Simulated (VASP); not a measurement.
Input of a VASP 6.6.1 run:

File INCAR:

```
SYSTEM = CdGa
PREC = Accurate
ENCUT = 520
EDIFF = 1E-6
ISMEAR = 0
SIGMA = 0.1
LREAL = .FALSE.
LASPH = .TRUE.
NELM = 60
ALGO = Normal
ISIF = 2
LWAVE = .FALSE.
LCHARG = .FALSE.
GGA = PE
NBANDS = 20
```

File KPOINTS:

```
Automatic mesh
0
G
  6 6 6
  0 0 0
```

The input POSCAR:

```
CdGa
1.0
    0.0000000000      2.8705447594      2.8705447594
    2.8705447594      0.0000000000      2.8705447594
    2.8705447594      2.8705447594      0.0000000000
Cd Ga
1 1
Direct
    0.0000000000      0.0000000000      0.0000000000
    0.5000000000      0.5000000000      0.5000000000
```

Potentials or basis: VASP PAW PBE potentials, release 64 (Cd, Ga_d).

Launch:

```console
$ cat potpaw_PBE.64/Cd/POTCAR potpaw_PBE.64/Ga_d/POTCAR > POTCAR
$ mpirun -np 1 vasp_std > vasp.out
```

(1) Predict the band gap on the k mesh.

(2) What does it give for the pressure?

Results:

(1) zero (an odd number of electrons rules out a gap without spin polarisation).

(2) 0.1 GPa.

The PBE single point behind this (2 atoms in its input) took 20 s (wall time) on one MPI rank of Intel Xeon 8481C. The host was shared with other jobs.
